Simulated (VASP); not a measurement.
# Cr (Pm-3m) in VASP: notebook, part 2 of 2

VASP 6.6.1. Earlier steps stand in the parts before.

## Step 4: Single point, RPBE (volume scaled by 1.08)

INCAR

```
PREC = Accurate
ENCUT = 520
EDIFF = 1E-6
ISMEAR = -1
SIGMA = 0.1
LREAL = F
LASPH = T
NELM = 100
ALGO = Normal
ISIF = 2
LWAVE = F
LCHARG = T
GGA = RP
LELF = T
LVHAR = T
NBANDS = 12
```

KPOINTS

```
regular mesh
0
Gamma
  15 15 15
```

POSCAR

```
Cr
1.0
    2.4188470916      0.0000000000      0.0000000000
    0.0000000000      2.4188470916      0.0000000000
    0.0000000000      0.0000000000      2.4188470916
Cr
1
Direct
    0.0000000000      0.0000000000      0.0000000000
```

Potentials or basis: VASP PAW PBE potentials, release 64 (Cr_pv).

Launch:

```sh
cat potpaw_PBE.64/Cr_pv/POTCAR > POTCAR
mpirun -np 1 vasp_std > vasp.out
```

OUTCAR:

```text
PREC = Accurate
   ENCUT = 520
   EDIFF = 1E-6
   ISMEAR = -1
   LREAL = F
   LASPH = T
   NELM = 100
   ISIF = 2
   GGA = RP

 ion  position               nearest neighbor table
   1  0.000  0.000  0.000-

  LATTYP: Found a simple cubic cell.
 ALAT       =     2.4188470916

  Lattice vectors:

 A1 = (   2.4188470916,   0.0000000000,   0.0000000000)
 A2 = (   0.0000000000,   2.4188470916,   0.0000000000)
 A3 = (   0.0000000000,   0.0000000000,   2.4188470916)

Analysis of symmetry for initial positions (statically):
=====================================================================
 Subroutine PRICEL returns:
 Original cell was already a primitive cell.

 Routine SETGRP: Setting up the symmetry group for a
 simple cubic supercell.

 Subroutine GETGRP returns: Found 48 space group operations
 (whereof 48 operations were pure point group operations)
 out of a pool of 48 trial point group operations.

The static configuration has the point symmetry O_h .

Analysis of symmetry for dynamics (positions and initial velocities):
=====================================================================
[... 159 lines left out ...]
 cond. band min:       8.5147728152   @ k =   0.3333   0.3333   0.2000
 fundamental gap:      0.0129447348
 Fermi energy:         8.5061793610

 k-point     1 :       0.0000    0.0000    0.0000
  band No.  band energies     occupation
      1     -34.1960      2.00000
      2     -34.1960      2.00000
      3     -34.1960      2.00000
      4       1.5415      2.00000
      5       5.7302      2.00000
      6       5.7302      2.00000
      7      10.6793      0.00000
      8      10.6793      0.00000
      9      10.6793      0.00000
     10      16.0323      0.00000
     11      26.9145      0.00000
     12      26.9145      0.00000
[... 331 lines left out ...]
 k-point    24 :       0.3333    0.2000    0.0000
  band No.  band energies     occupation
      1     -34.7351      2.00000
      2     -34.4025      2.00000
      3     -34.1244      2.00000
      4       4.9179      2.00000
      5       6.5691      2.00000
      6       7.6186      1.99972
      7       9.4847      0.00011
      8       9.5395      0.00007
      9      10.2322      0.00000
     10      16.0270      0.00000
     11      17.8004      0.00000
     12      24.0519      0.00000

 [... further k-points ...]
[... 5 lines left out ...]
  --------------------------------------------------------------------------------------
  -------------------------------------------------------------------------------------
  Total       -0.9888015     -0.9888015     -0.9888015      0.0000000     -0.0000000      0.0000000
  in kB     -111.9423568   -111.9423568   -111.9423568      0.0000000     -0.0000000      0.0000000
  external PRESSURE =    -111.9423568 kB  Pullay stress =       0.0000000 kB

 VOLUME and BASIS-vectors are now :
 -----------------------------------------------------------------------------
  energy-cutoff  :      520.00
  volume of cell :       14.15
      direct lattice vectors                 reciprocal lattice vectors
     2.418847092  0.000000000  0.000000000     0.413420097  0.000000000  0.000000000
     0.000000000  2.418847092  0.000000000     0.000000000  0.413420097  0.000000000
     0.000000000  0.000000000  2.418847092     0.000000000  0.000000000  0.413420097

 POSITION                                       TOTAL-FORCE (eV/Angst)
 -----------------------------------------------------------------------------------
      0.00000      0.00000      0.00000         0.000000      0.000000      0.000000
 -----------------------------------------------------------------------------------
    total drift:                               -0.000000      0.000000      0.000000

  FREE ENERGIE OF THE ION-ELECTRON SYSTEM (eV)
  ---------------------------------------------------
  free  energy   TOTEN  =        -7.9609457721 eV

  energy  without entropy=       -7.9080278734  energy(sigma->0) =       -7.93448682
```

It took 8.4 s on 1 thread of Intel Xeon 6975P-C (Granite Rapids), shared host; peak memory 0.13 GiB.

What came out:

```yaml
Free_energy: -7.9609 eV
Pressure: -11.2 GPa
Band_gap_on_the_k_mesh: zero (band 6 reaches 9.43 eV, above the bottom of band 7 at 7.94 eV)
```

Levels at points of the mesh, in eV from the Fermi level:
| k point | band 2 | band 3 | band 4 | band 5 | band 6 | band 7 | band 8 | band 9 | band 10 | band 11 |
| --- | --- | --- | --- | --- | --- | --- | --- | --- | --- | --- |
| (0.00, 0.00, 0.00) | -42.70 | -42.70 | -6.96 | -2.78 | -2.78 | 2.17 | 2.17 | 2.17 | 7.53 | 18.41 |

Caveat: the cell differs from its parent crystal (volume scaled by 1.08); the PAW data sets were made with another functional, which shifts forces and pressure a little; the run has no spin polarisation. Spin polarisation is off, so any magnetic state and its effect on volume and gap are missing.

## Step 5: Single point, RPBE (volume scaled by 1.12)

INCAR

```
SYSTEM = Cr
PREC = Accurate ; ENCUT = 520
EDIFF = 1E-7 ; ISMEAR = -1
SIGMA = 0.1 ; LREAL = .FALSE.
LASPH = .TRUE. ; NELM = 100
ALGO = Normal ; ISIF = 2
LWAVE = .FALSE. ; LCHARG = .FALSE.
GGA = RP ; NBANDS = 12
```

KPOINTS

```
Automatic mesh
0
G
  15 15 15
  0 0 0
```

POSCAR

```
Cr
1.0
    2.4483481343      0.0000000000      0.0000000000
    0.0000000000      2.4483481343      0.0000000000
    0.0000000000      0.0000000000      2.4483481343
Cr
1
Direct
    0.0000000000      0.0000000000      0.0000000000
```

Launch:

```sh
cat potpaw_PBE.64/Cr_pv/POTCAR > POTCAR
mpirun -np 1 vasp_std > vasp.out
```

It took 8.3 s on 1 thread of Intel Xeon 6975P-C (Granite Rapids), shared host; peak memory 0.13 GiB.

It converged, with:

- Free energy: -7.9174 eV
- Pressure: -15.4 GPa
- Band gap on the k mesh: zero (band 6 reaches 8.96 eV, above the bottom of band 7 at 7.55 eV)

Levels at points of the mesh, in eV from the Fermi level:
```csv
k point,band 2,band 3,band 4,band 5,band 6,band 7,band 8,band 9,band 10,band 11
"(0.00, 0.00, 0.00)",-42.74,-42.74,-6.82,-2.65,-2.65,2.07,2.07,2.07,7.50,17.98
```

Caveat: the cell differs from its parent crystal (volume scaled by 1.12); the PAW data sets were made with another functional, which shifts forces and pressure a little; the run has no spin polarisation.

## Step 6: Single point, RPBE, collinear spin, ferromagnetic start

This run uses another cell than the first one, of 13.08 Å³/atom, 0.998 times its volume.

INCAR

```
ALGO = Normal
EDIFF = 1E-6
ENCUT = 520
GGA = RP
ISIF = 2
ISMEAR = -1
ISPIN = 2
LASPH = T
LCHARG = F
LMAXMIX = 4
LORBIT = 11
LREAL = F
LWAVE = F
MAGMOM = 1.5
NBANDS = 16
NELM = 150
PREC = Accurate
SIGMA = 0.05
```

KPOINTS

```
k-points
0
Gamma
  13 13 13
```

POSCAR

```
Cr
1.0
    2.3559356332      0.0000000000      0.0000000000
    0.0000000000      2.3559356332      0.0000000000
    0.0000000000      0.0000000000      2.3559356332
Cr
1
Direct
    0.0000000000      0.0000000000      0.0000000000
```

Potentials or basis: VASP PAW PBE potentials, release 64 (Cr_pv).

Launch:

```sh
cat potpaw_PBE.64/Cr_pv/POTCAR > POTCAR
mpirun -np 1 vasp_std > vasp.out
```

Run time: 48 s. Hardware: 1 thread of Intel Xeon 8259CL, shared host; peak memory 0.14 GiB.

Results (log left out):

```
Free energy                                           : -7.9949 eV
Pressure                                              : -0.2 GPa
Band gap on the k mesh                                : zero (filled and empty bands overlap)
Net moment                                            : 0.00 μB per cell
Valence electrons inside the program's atomic spheres : Cr 11.05
```

Levels at points of the mesh, in eV from the Fermi level:
Spin up:
```tsv
k point	band 4	band 5	band 6	band 7	band 8	band 9
(0.00, 0.00, 0.00)	-7.31	-3.13	-3.13	2.36	2.36	2.36
```
Spin down:
| k point | band 2 | band 3 | band 4 | band 5 | band 6 | band 7 | band 8 | band 9 | band 10 | band 11 |
| --- | --- | --- | --- | --- | --- | --- | --- | --- | --- | --- |
| (0.00, 0.00, 0.00) | -42.66 | -42.66 | -7.31 | -3.13 | -3.13 | 2.36 | 2.36 | 2.36 | 7.53 | 19.32 |

Caveat: the starting moments collapsed, and a magnetic state may lie lower; the PAW data sets were made with another functional, which shifts forces and pressure a little.

## Step 7: Overview

| cell | gap on the mesh (eV) | pressure (GPa) |
| --- | --- | --- |
| a = 2.358 Å, 1 atom | none | 0.5 |
| a = 2.389 Å, 1 atom | none | -5.9 |
| a = 2.419 Å, 1 atom | none | -11.2 |
| a = 2.448 Å, 1 atom | none | -15.4 |

Alike in all rows: task single point; level RPBE; potentials or basis VASP PAW PBE potentials, release 64 (Cr_pv); no spin polarisation; k mesh 15 × 15 × 15; cutoff (eV) 520; smearing fermi-dirac 0.1 eV.

Caveats: the PAW data sets were made with another functional, which shifts forces and pressure a little; the run has no spin polarisation.

Absolute energies hang on the potentials; compare differences alone.
